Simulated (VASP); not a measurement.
# CoSi2 (I4/mmm) in VASP: a series of runs, part 2 of 2

VASP 6.6.1. The steps go on from the part before.

**3. Single point, PBE (strain +0.025 along x and y, +0.050 along z)**

Contents of INCAR:

```
SYSTEM = CoSi2
PREC = Accurate
ENCUT = 520
EDIFF = 1E-7
ISMEAR = 0
SIGMA = 0.15
LREAL = .FALSE.
LASPH = .TRUE.
NELM = 60
ALGO = Normal
ISIF = 2
LWAVE = .FALSE.
LCHARG = .FALSE.
GGA = PE
NBANDS = 16
```

Contents of KPOINTS:

```
regular mesh
0
G
  16 16 16
  0 0 0
```

Contents of POSCAR:

```
CoSi2
1.0
    0.0000000000      2.7469375362      2.8139360127
    2.7469375362      0.0000000000      2.8139360127
    2.7469375362      2.7469375362      0.0000000000
Co Si
1 2
Direct
    0.0000000000      0.0000000000      0.0000000000
    0.2500000000      0.2500000000      0.2500000000
    0.7500000000      0.7500000000      0.7500000000
```

Potentials or basis: VASP PAW PBE potentials, release 64 (Co, Si).

Run with:

```console
$ cat potpaw_PBE.64/Co/POTCAR potpaw_PBE.64/Si/POTCAR > POTCAR
$ mpirun -np 1 vasp_std > vasp.out
```

OUTCAR:

```text
SYSTEM = CoSi2
   PREC = Accurate
   ENCUT = 520
   EDIFF = 1E-7
   ISMEAR = 0
   LREAL = .FALSE.
   LASPH = .TRUE.
   NELM = 60
   ISIF = 2
   GGA = PE

 ion  position               nearest neighbor table
   1  0.000  0.000  0.000-   3 2.40   2 2.40   3 2.40   2 2.40   3 2.40   3 2.40   2 2.40   2 2.40

   2  0.250  0.250  0.250-   1 2.40   1 2.40   1 2.40   1 2.40   3 2.75   3 2.75   3 2.75   3 2.75
                             3 2.81   3 2.81
   3  0.750  0.750  0.750-   1 2.40   1 2.40   1 2.40   1 2.40   2 2.75   2 2.75   2 2.75   2 2.75
                             2 2.81   2 2.81

  LATTYP: Found a body centered tetragonal cell.
 ALAT       =     3.8847563187
 C/A-ratio  =     1.4487065761

  Lattice vectors:

 A1 = (  -2.7469375362,   0.0000000000,   2.8139360127)
 A2 = (   2.7469375362,   0.0000000000,   2.8139360127)
 A3 = (   0.0000000000,   2.7469375362,  -2.8139360127)

Analysis of symmetry for initial positions (statically):
=====================================================================
 Subroutine PRICEL returns:
 Original cell was already a primitive cell.

 Routine SETGRP: Setting up the symmetry group for a
[... 167 lines left out ...]
  free energy    TOTEN  =       -19.10495389 eV

  energy without entropy =      -19.09080474  energy(sigma->0) =      -19.09787931

 E-fermi :   8.7775     XC(G=0): -11.2909

 val. band max:        8.7765477944   @ k =  -0.3125   0.0625   0.1875
 cond. band min:       8.7836080872   @ k =   0.4375   0.0625   0.1875
 fundamental gap:      0.0070602928
 Fermi energy:         8.7775032502

 k-point     1 :       0.0000    0.0000    0.0000
  band No.  band energies     occupation
      1      -3.5773      2.00000
      2       5.1100      2.00000
      3       5.1100      2.00000
      4       5.2235      2.00000
      5       7.1424      2.00000
      6       7.2389      2.00000
[... 433 lines left out ...]
      3       5.1895      2.00000
      4       5.2196      2.00000
      5       7.1441      2.00000
      6       7.1585      2.00000
[... 8 lines left out ...]
     15      13.8808      0.00000
     16      14.0420      0.00000

 [... further k-points ...]
[... 5 lines left out ...]
  --------------------------------------------------------------------------------------
  -------------------------------------------------------------------------------------
  Total       -3.5399738     -3.5399738     -3.9282151      0.0000000     -0.0000000      0.0000000
  in kB     -133.5576736   -133.5576736   -148.2054109      0.0000000     -0.0000000      0.0000000
  external PRESSURE =    -138.4402527 kB  Pullay stress =       0.0000000 kB

 VOLUME and BASIS-vectors are now :
 -----------------------------------------------------------------------------
  energy-cutoff  :      520.00
  volume of cell :       42.47
      direct lattice vectors                 reciprocal lattice vectors
     0.000000000  2.746937536  2.813936013    -0.182020884  0.182020884  0.177687054
     2.746937536  0.000000000  2.813936013     0.182020884 -0.182020884  0.177687054
     2.746937536  2.746937536  0.000000000     0.182020884  0.182020884 -0.177687054

 POSITION                                       TOTAL-FORCE (eV/Angst)
 -----------------------------------------------------------------------------------
      0.00000      0.00000      0.00000        -0.000000     -0.000000      0.000000
      1.37347      1.37347      1.40697        -0.000000     -0.000000      0.000000
      4.12041      4.12041      4.22090         0.000000      0.000000     -0.000000
 -----------------------------------------------------------------------------------
    total drift:                                0.000000     -0.000000     -0.000000

  FREE ENERGIE OF THE ION-ELECTRON SYSTEM (eV)
  ---------------------------------------------------
  free  energy   TOTEN  =       -19.1049538851 eV

  energy  without entropy=      -19.0908047433  energy(sigma->0) =      -19.09787931
```

stdout:

```text
POSCAR found type information on POSCAR CoSi
 POSCAR found :  2 types and       3 ions
 scaLAPACK will be used
 LDA part: xc-table for (Slater+PW92), standard interpolation
 POSCAR, INCAR and KPOINTS ok, starting setup
 FFT: planning ... GRIDC
 FFT: planning ... GRID_SOFT
 FFT: planning ... GRID
 WAVECAR not read
 entering main loop
```

Run time: 8.1 min. Hardware: 1 thread of Intel Xeon 8259CL, shared host; peak memory 0.35 GiB.

What came out:

```yaml
Free_energy: -19.1050 eV
Pressure: -13.8 GPa
Band_gap_on_the_k_mesh: zero (an odd number of electrons rules out a gap without spin polarisation)
```

Stress tensor (GPa, compression positive):
```
-13.36   0.00   0.00
  0.00 -13.36   0.00
  0.00   0.00 -14.82
```

Caveat: the cell differs from its parent crystal (strain +0.025 along x and y, +0.050 along z); the cell stands under tension; the run has no spin polarisation.

**4. Single point, PBE (strain +0.050 along x and y, +0.025 along z)**

Contents of INCAR:

```
PREC = Accurate ; ENCUT = 520
EDIFF = 1E-6 ; ISMEAR = 0
SIGMA = 0.15 ; LREAL = False
LASPH = True ; NELM = 80
ALGO = Normal ; ISIF = 2
LWAVE = False ; LCHARG = True
GGA = PE ; LELF = True
LVHAR = True ; NBANDS = 16
```

Contents of KPOINTS:

```
regular mesh
0
Gamma
  16 16 16
```

Contents of POSCAR:

```
CoSi2
1.0
    0.0000000000      2.8139360127      2.7469375362
    2.8139360127      0.0000000000      2.7469375362
    2.8139360127      2.8139360127      0.0000000000
Co Si
1 2
Direct
    0.0000000000      0.0000000000      0.0000000000
    0.2500000000      0.2500000000      0.2500000000
    0.7500000000      0.7500000000      0.7500000000
```

Potentials or basis: VASP PAW PBE potentials, release 64 (Co, Si).

Run with:

```console
$ cat potpaw_PBE.64/Co/POTCAR potpaw_PBE.64/Si/POTCAR > POTCAR
$ mpirun -np 1 vasp_std > vasp.out
```

OUTCAR:

```text
PREC = Accurate
   ENCUT = 520
   EDIFF = 1E-6
   ISMEAR = 0
   LREAL = False
   LASPH = True
   NELM = 80
   ISIF = 2
   GGA = PE

 ion  position               nearest neighbor table
   1  0.000  0.000  0.000-   3 2.42   3 2.42   3 2.42   2 2.42   3 2.42   2 2.42   2 2.42   2 2.42

   2  0.250  0.250  0.250-   1 2.42   1 2.42   1 2.42   1 2.42   3 2.75   3 2.75   3 2.81   3 2.81
                             3 2.81   3 2.81
   3  0.750  0.750  0.750-   1 2.42   1 2.42   1 2.42   1 2.42   2 2.75   2 2.75   2 2.81   2 2.81
                             2 2.81   2 2.81

  LATTYP: Found a body centered tetragonal cell.
 ALAT       =     3.9795064728
 C/A-ratio  =     1.3805418109

  Lattice vectors:

 A1 = (   0.0000000000,  -2.8139360127,  -2.7469375362)
 A2 = (   0.0000000000,   2.8139360127,  -2.7469375362)
 A3 = (   2.8139360127,   0.0000000000,   2.7469375362)

Analysis of symmetry for initial positions (statically):
=====================================================================
 Subroutine PRICEL returns:
 Original cell was already a primitive cell.

 Routine SETGRP: Setting up the symmetry group for a
 body centered tetragonal supercell.

 Subroutine GETGRP returns: Found 16 space group operations
 (whereof 16 operations were pure point group operations)
 out of a pool of 16 trial point group operations.

The static configuration has the point symmetry D_4h.

Analysis of symmetry for dynamics (positions and initial velocities):
=====================================================================
 Subroutine PRICEL returns:
 Original cell was already a primitive cell.

 Routine SETGRP: Setting up the symmetry group for a
 body centered tetragonal supercell.

 Subroutine GETGRP returns: Found 16 space group operations
 (whereof 16 operations were pure point group operations)
 out of a pool of 16 trial point group operations.

The dynamic configuration has the point symmetry D_4h.

 Subroutine INISYM returns: Found 16 space group operations
 (whereof 16 operations are pure point group operations),
[... 114 lines left out ...]
   EFERMI_NEDOS =   21; number of points for ismear=-14 and -15
   IALGO  =     38    algorithm
   IMIX   =      4    mixing-type and parameters
     AMIX     =   0.40;   BMIX     =  1.00
     AMIX_MAG =   1.60;   BMIX_MAG =  1.00
  volume/ion in A,a.u.               =      14.50        97.85
  Fermi-wavevector in a.u.,A,eV,Ry     =   1.196893  2.261800 19.491071  1.432553
  Thomas-Fermi vector in A             =   2.332822
   LORBIT       =      0    0 simple, 1 ext, 2 COOP (PROOUT), +10 PAW based schemes
   GGA     = PE    functional components
   LHFCALC =     F    Hartree Fock is set to
   AEXX    =    0.0000 exact exchange contribution
   IVDW    =     0    specifies the selected vdW correction
   LEPSILON=     F    determine dielectric tensor
   LRPA    =     F    only Hartree local field effects (RPA)
 non-spin polarized calculation
 Gauss-broadening in eV      SIGMA  =   0.15
  energy-cutoff  :      520.00
  volume of cell :       43.50
 maximum number of plane-waves:      1211
 NGX is ok and might be reduce to    30
   NGX = 15   NGY = 15   NGZ = 15

 number of electron      17.0000002 magnetization

 Free energy of the ion-electron system (eV)
  ---------------------------------------------------
  ext. energy  EPLUGINS =         0.00000000
  ---------------------------------------------------
  free energy    TOTEN  =       -19.00806752 eV

  energy without entropy =      -18.99256260  energy(sigma->0) =      -19.00031506

 E-fermi :   8.4710     XC(G=0): -11.1831

 val. band max:        8.4608537654   @ k =   0.5000   0.3125   0.1875
 cond. band min:       8.4811922597   @ k =   0.3750   0.0625   0.2500
 fundamental gap:      0.0203384943
 Fermi energy:         8.4710169733

 k-point     1 :       0.0000    0.0000    0.0000
  band No.  band energies     occupation
      1      -3.6976      2.00000
      2       4.8709      2.00000
      3       4.9875      2.00000
      4       4.9875      2.00000
      5       6.9129      2.00000
      6       7.0040      2.00000
[... 433 lines left out ...]
      3       4.8660      2.00000
      4       5.0621      2.00000
      5       6.8332      2.00000
      6       6.9959      2.00000
[... 8 lines left out ...]
     15      13.4833      0.00000
     16      14.3653      0.00000

 [... further k-points ...]
[... 5 lines left out ...]
  --------------------------------------------------------------------------------------
  -------------------------------------------------------------------------------------
  Total       -4.5104757     -4.5104757     -4.0933503      0.0000000      0.0000000      0.0000000
  in kB     -166.1214496   -166.1214496   -150.7586649      0.0000000      0.0000000      0.0000000
  external PRESSURE =    -161.0005214 kB  Pullay stress =       0.0000000 kB

 VOLUME and BASIS-vectors are now :
 -----------------------------------------------------------------------------
  energy-cutoff  :      520.00
  volume of cell :       43.50
      direct lattice vectors                 reciprocal lattice vectors
     0.000000000  2.813936013  2.746937536    -0.177687054  0.177687054  0.182020884
     2.813936013  0.000000000  2.746937536     0.177687054 -0.177687054  0.182020884
     2.813936013  2.813936013  0.000000000     0.177687054  0.177687054 -0.182020884

 POSITION                                       TOTAL-FORCE (eV/Angst)
 -----------------------------------------------------------------------------------
      0.00000      0.00000      0.00000         0.000000     -0.000000     -0.000000
      1.40697      1.40697      1.37347        -0.000000     -0.000000     -0.000000
      4.22090      4.22090      4.12041         0.000000      0.000000      0.000000
 -----------------------------------------------------------------------------------
    total drift:                                0.000000     -0.000000     -0.000000

  FREE ENERGIE OF THE ION-ELECTRON SYSTEM (eV)
  ---------------------------------------------------
  free  energy   TOTEN  =       -19.0080675244 eV

  energy  without entropy=      -18.9925626035  energy(sigma->0) =      -19.00031506
```

It took 7.5 min on 1 thread of Intel Xeon 8259CL, shared host; peak memory 0.36 GiB.

What came out:

- Free energy: -19.0081 eV
- Pressure: -16.1 GPa
- Band gap on the k mesh: zero (an odd number of electrons rules out a gap without spin polarisation)

Caveat: the cell differs from its parent crystal (strain +0.050 along x and y, +0.025 along z); the cell stands under tension; the run has no spin polarisation. Spin polarisation is off, so any magnetic state and its effect on volume and gap are missing.

**5. The runs side by side**

```csv
cell,gap on the mesh (eV),pressure (GPa)
"a = 3.838, b = 3.838, c = 3.885 Å, angles 59.6, 59.6, 60.8°, 3 atoms",none,-8.0
"a = 3.932, b = 3.932, c = 3.885 Å, angles 60.4, 60.4, 59.2°, 3 atoms",none,-13.8
"a = 3.932, b = 3.932, c = 3.980 Å, angles 59.6, 59.6, 60.8°, 3 atoms",none,-16.1
```

Alike in all rows: task single point; level PBE; potentials or basis VASP PAW PBE potentials, release 64 (Co, Si); no spin polarisation; k mesh 16 × 16 × 16; cutoff (eV) 520; smearing gaussian 0.15 eV.

Caveats: the cell stands under tension; the run has no spin polarisation.

Total energies depend on the potentials used, so only differences within one code and one set of settings carry meaning.
